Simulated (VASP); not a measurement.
# KZnI3 in VASP: notebook, part 2 of 2

VASP 6.6.1. Earlier steps stand in the parts before.

### 3 Single point, PBE

This run uses another cell than the first one, of 56.74 Å³/atom.

File INCAR:

```
SYSTEM = KZnI3
PREC = Accurate
ENCUT = 500
EDIFF = 1E-6
ISMEAR = 0
SIGMA = 0.15
LREAL = .False.
LASPH = .True.
NELM = 120
ALGO = Normal
ISIF = 2
LWAVE = .False.
LCHARG = .False.
GGA = PE
NBANDS = 29
GGA_COMPAT = .False.
```

File KPOINTS:

```
regular mesh
0
Gamma
  3 3 1
  0 0 0
```

File POSCAR:

```
KZnI3
1.0
    3.4099494358     -3.3833961970      0.0000000000
    3.4099494358      3.3833961970      0.0000000000
    0.0000000000      0.0000000000     12.2953717307
K Zn I
1 1 3
Direct
    0.0000000000      0.0000000000      0.9717570321
    0.5000000000      0.5000000000      0.2392836990
    0.0000000000      0.0000000000      0.6103402260
    0.5000000000      0.5000000000      0.9230545604
    0.0000000000      0.0000000000      0.3906911124
```

Potentials or basis: VASP PAW PBE potentials, release 64 (K_sv, Zn, I).

Started as:

```
> cat potpaw_PBE.64/K_sv/POTCAR potpaw_PBE.64/Zn/POTCAR potpaw_PBE.64/I/POTCAR > POTCAR
> mpirun -np 1 vasp_std > vasp.out
```

OUTCAR:

```text
SYSTEM = KZnI3
   PREC = Accurate
   ENCUT = 500
   EDIFF = 1E-6
   ISMEAR = 0
   LREAL = .False.
   LASPH = .True.
   NELM = 120
   ISIF = 2
   GGA = PE

 ion  position               nearest neighbor table
   1  0.000  0.000  0.972-   4 3.44   4 3.44   4 3.46   4 3.46
   2  0.500  0.500  0.239-
   3  0.000  0.000  0.610-   5 2.70
   4  0.500  0.500  0.923-   1 3.44   1 3.44   1 3.46   1 3.46
   5  0.000  0.000  0.391-   3 2.70

  LATTYP: Found a base centered orthorhombic cell.
 ALAT       =     6.7667923940
 B/A-ratio  =     1.0078481021
 C/A-ratio  =     1.8170162486

  Lattice vectors:

 A1 = (  -3.4099494358,  -3.3833961970,   0.0000000000)
 A2 = (   3.4099494358,  -3.3833961970,   0.0000000000)
 A3 = (   0.0000000000,   0.0000000000,  12.2953717307)

Analysis of symmetry for initial positions (statically):
=====================================================================
 Subroutine PRICEL returns:
 Original cell was already a primitive cell.

 Routine SETGRP: Setting up the symmetry group for a
 base centered orthorhombic supercell.

 Subroutine GETGRP returns: Found  4 space group operations
 (whereof  4 operations were pure point group operations)
 out of a pool of  8 trial point group operations.

The static configuration has the point symmetry C_2v.

Analysis of symmetry for dynamics (positions and initial velocities):
=====================================================================
 Subroutine PRICEL returns:
 Original cell was already a primitive cell.

 Routine SETGRP: Setting up the symmetry group for a
 base centered orthorhombic supercell.

 Subroutine GETGRP returns: Found  4 space group operations
 (whereof  4 operations were pure point group operations)
 out of a pool of  8 trial point group operations.

The dynamic configuration has the point symmetry C_2v.

 Subroutine INISYM returns: Found  4 space group operations
 (whereof  4 operations are pure point group operations),
 and found     1 'primitive' translations

----------------------------------------------------------------------------------------

                                     Primitive cell

  volume of cell :     283.7086

  direct lattice vectors                    reciprocal lattice vectors
     3.409949436 -3.383396197  0.000000000     0.146629740 -0.147780505  0.000000000
     3.409949436  3.383396197  0.000000000     0.146629740  0.147780505  0.000000000
     0.000000000  0.000000000 12.295371731     0.000000000  0.000000000  0.081331417

  length of vectors
     4.803657459  4.803657459 12.295371731     0.208181071  0.208181071  0.081331417

  position of ions in fractional coordinates (direct lattice)
     0.000000000  0.000000000  0.971757032
     0.500000000  0.500000000  0.239283699
     0.000000000  0.000000000  0.610340226
     0.500000000  0.500000000  0.923054560
     0.000000000  0.000000000  0.390691112

  ion indices of the primitive-cell ions
   primitive index   ion index
                 1           1
                 2           2
                 3           3
                 4           4
                 5           5

----------------------------------------------------------------------------------------

 KPOINTS: regular mesh

Automatic generation of k-mesh.
 Grid dimensions read from file:
 generate k-points for:    3    3    1

 Generating k-lattice:

  Cartesian coordinates                     Fractional coordinates (reciprocal lattice)
     0.048876580 -0.049260168  0.000000000     0.333333333  0.000000000  0.000000000
     0.048876580  0.049260168  0.000000000     0.000000000  0.333333333  0.000000000
     0.000000000  0.000000000  0.081331417     0.000000000  0.000000000  1.000000000

  Length of vectors
     0.069393690  0.069393690  0.081331417

  Shift w.r.t. Gamma in fractional coordinates (k-lattice)
     0.000000000  0.000000000  0.000000000

 Subroutine IBZKPT returns following result:
 ===========================================

 Found      4 irreducible k-points:

 Following reciprocal coordinates:
            Coordinates               Weight
  0.000000  0.000000  0.000000      1.000000
  0.333333  0.000000  0.000000      4.000000
  0.333333  0.333333  0.000000      2.000000
 -0.333333  0.333333  0.000000      2.000000
   k-points           NKPTS =      4   k-points in BZ     NKDIM =      4   number of bands    NBANDS=     29
   number of dos      NEDOS =    301   number of ions     NIONS =      5
   total plane-waves  NPLWV = 116640
   dimension x,y,z NGX =    36 NGY =   36 NGZ =   90
   dimension x,y,z NGXF=    72 NGYF=   72 NGZF=  180
   ions per type =               1   1   3
   NGX,Y,Z   is equivalent  to a cutoff of  12.46, 12.46, 12.17 a.u.
   NGXF,Y,Z  is equivalent  to a cutoff of  24.92, 24.92, 24.34 a.u.
 SYSTEM =  KZnI3
   PREC   = accura    normal or accurate (medium, high low for compatibility)
   ISTART =      0    job   : 0-new  1-cont  2-samecut
   ICHARG =      2    charge: 1-file 2-atom 10-const
   ISPIN  =      1    spin polarized calculation?
   LNONCOLLINEAR =      F non collinear calculations
   LSORBIT =      F    spin-orbit coupling
   LASPH  =      T    aspherical Exc in radial PAW
   ENCUT  =  500.0 eV  36.75 Ry    6.06 a.u.   8.76  8.76 22.42*2*pi/ulx,y,z
   NELM   =    120;   NELMIN=  2; NELMDL= -5     # of ELM steps
   EDIFF  = 0.1E-05   stopping-criterion for ELM
   LREAL  =      F    real-space projection
   EDIFFG = 0.1E-04   stopping-criterion for IOM
   NSW    =      0    number of steps for IOM
   IBRION =     -1    ionic relax: 0-MD 1-quasi-New 2-CG
   NFREE  =      0    steps in history (QN), initial steepest desc. (CG)
   ISIF   =      2    stress and relaxation
   ISYM   =      2    0-nonsym 1-usesym 2-fastsym
   POTIM  = 0.5000    time-step for ionic-motion
   TEBEG  =    0.0;   TEEND  =   0.0 temperature during run
   PSTRESS=    0.0 pullay stress
   NELECT =      42.0000    total number of electrons
   NUPDOWN=      -1.0000    fix difference up-down
   EMIN   =  10.00;   EMAX   =-10.00  energy-range for DOS
   EFERMI =   0.00;   METHOD = LEGACY
   ISMEAR =     0;   SIGMA  =   0.15  broadening in eV -4-tet -1-fermi 0-gaus
   EFERMI_NEDOS =   21; number of points for ismear=-14 and -15
   IALGO  =     38    algorithm
   IMIX   =      4    mixing-type and parameters
     AMIX     =   0.40;   BMIX     =  1.00
     AMIX_MAG =   1.60;   BMIX_MAG =  1.00
  volume/ion in A,a.u.               =      56.74       382.91
  Fermi-wavevector in a.u.,A,eV,Ry     =   0.866032  1.636563 10.204517  0.750011
  Thomas-Fermi vector in A             =   1.984361
   LORBIT       =      0    0 simple, 1 ext, 2 COOP (PROOUT), +10 PAW based schemes
   GGA     = PE    functional components
   LHFCALC =     F    Hartree Fock is set to
   AEXX    =    0.0000 exact exchange contribution
   IVDW    =     0    specifies the selected vdW correction
   LEPSILON=     F    determine dielectric tensor
   LRPA    =     F    only Hartree local field effects (RPA)
 non-spin polarized calculation
 Gauss-broadening in eV      SIGMA  =   0.15
  energy-cutoff  :      500.00
  volume of cell :      283.71
 maximum number of plane-waves:      7229
   NGX = 17   NGY = 17   NGZ = 45

 number of electron      42.0000022 magnetization

 Free energy of the ion-electron system (eV)
  ---------------------------------------------------
  ext. energy  EPLUGINS =         0.00000000
  ---------------------------------------------------
  free energy    TOTEN  =        -8.04710925 eV

  energy without entropy =       -8.04710478  energy(sigma->0) =       -8.04710701

 E-fermi :  -0.3615     XC(G=0):  -6.2937

 val. band max:       -0.8284597355   @ k =  -0.3333   0.3333   0.0000
 cond. band min:       0.1149885360   @ k =   0.3333   0.0000   0.0000
 fundamental gap:      0.9434482715
 Fermi energy:        -0.3614813537

 k-point     1 :       0.0000    0.0000    0.0000
  band No.  band energies     occupation
      1     -30.2444      2.00000
      2     -14.0968      2.00000
      3     -13.8082      2.00000
      4     -13.6996      2.00000
      5     -13.6988      2.00000
      6     -12.0121      2.00000
[... 117 lines left out ...]
     28       5.2032      0.00000
     29       5.5487      0.00000

------------------------ aborting loop because EDIFF is reached ----------------------------------------

  FORCE on cell =-STRESS in cart. coord.  units (eV):
  Direction    XX          YY          ZZ          XY          YZ          ZX
  --------------------------------------------------------------------------------------
  -------------------------------------------------------------------------------------
  Total        0.0183900      0.1415887      0.4968578      0.0000000      0.0000000      0.0000000
  in kB        0.1038534      0.7995887      2.8058874      0.0000000      0.0000000      0.0000000
  external PRESSURE =       1.2364432 kB  Pullay stress =       0.0000000 kB

 VOLUME and BASIS-vectors are now :
 -----------------------------------------------------------------------------
  energy-cutoff  :      500.00
  volume of cell :      283.71
      direct lattice vectors                 reciprocal lattice vectors
     3.409949436 -3.383396197  0.000000000     0.146629740 -0.147780505  0.000000000
     3.409949436  3.383396197  0.000000000     0.146629740  0.147780505  0.000000000
     0.000000000  0.000000000 12.295371731     0.000000000  0.000000000  0.081331417

 POSITION                                       TOTAL-FORCE (eV/Angst)
 -----------------------------------------------------------------------------------
      0.00000      0.00000     11.94811        -0.000000      0.000000     -0.038737
      3.40995      0.00000      2.94208         0.000000      0.000000      0.019240
      0.00000      0.00000      7.50436        -0.000000      0.000000      0.005448
      3.40995      0.00000     11.34930        -0.000000      0.000000      0.039588
      0.00000      0.00000      4.80369         0.000000      0.000000     -0.025539
 -----------------------------------------------------------------------------------
    total drift:                                0.000000      0.000000      0.002364

  FREE ENERGIE OF THE ION-ELECTRON SYSTEM (eV)
  ---------------------------------------------------
  free  energy   TOTEN  =        -8.0471092473 eV

  energy  without entropy=       -8.0471047776  energy(sigma->0) =       -8.04710701
```

OSZICAR:

```text
N       E                     dE             d eps       ncg     rms          rms(c)
DAV:   1     0.254657846415E+03    0.25466E+03   -0.15345E+04   232   0.114E+03
DAV:   2     0.161905244580E+02   -0.23847E+03   -0.23142E+03   276   0.260E+02
DAV:   3    -0.727618080226E+01   -0.23467E+02   -0.23397E+02   283   0.779E+01
DAV:   4    -0.862410297556E+01   -0.13479E+01   -0.13455E+01   411   0.149E+01
DAV:   5    -0.863508224537E+01   -0.10979E-01   -0.10976E-01   305   0.135E+00    0.663E+00
DAV:   6    -0.821598171932E+01    0.41910E+00   -0.35846E-01   273   0.296E+00    0.449E+00
DAV:   7    -0.804829220932E+01    0.16769E+00   -0.85969E-01   286   0.348E+00    0.973E-01
DAV:   8    -0.804847748960E+01   -0.18528E-03   -0.13795E-01   278   0.142E+00    0.713E-01
DAV:   9    -0.804830938591E+01    0.16810E-03   -0.71636E-03   299   0.338E-01    0.417E-01
DAV:  10    -0.804760304945E+01    0.70634E-03   -0.16718E-03   275   0.209E-01    0.179E-01
DAV:  11    -0.804705859626E+01    0.54445E-03   -0.47332E-03   257   0.326E-01    0.159E-01
DAV:  12    -0.804709909967E+01   -0.40503E-04   -0.15626E-03   328   0.134E-01    0.781E-02
DAV:  13    -0.804710982185E+01   -0.10722E-04   -0.23788E-04   265   0.520E-02    0.346E-02
DAV:  14    -0.804710870012E+01    0.11217E-05   -0.20068E-05   323   0.177E-02    0.272E-02
DAV:  15    -0.804710924732E+01   -0.54721E-06   -0.50834E-06   251   0.995E-03
   1 F= -.80471092E+01 E0= -.80471070E+01  d E =-.446975E-05
```

It took 39 s on 1 thread of Intel Xeon 8481C, shared host; peak memory 0.33 GiB.

Results:

| Quantity | Value |
| --- | --- |
| Free energy | -8.0471 eV |
| Pressure | 0.1 GPa |
| Largest force | 0.040 eV/Å |
| Band gap on the k mesh | 0.94 eV (least direct gap 0.96 eV) |

Forces on the atoms (eV/Å):
```
K    0.000  0.000 -0.039
Zn   0.000  0.000  0.019
I    0.000  0.000  0.005
I    0.000  0.000  0.040
I    0.000  0.000 -0.026
```

Stress tensor (GPa, compression positive):
```
0.01 0.00 0.00
0.00 0.08 0.00
0.00 0.00 0.28
```

Caveat: the k points lie up to 0.51 Å⁻¹ apart; spin-orbit coupling is left out, which moves the levels of the heavy elements. A k mesh can miss the band edges.
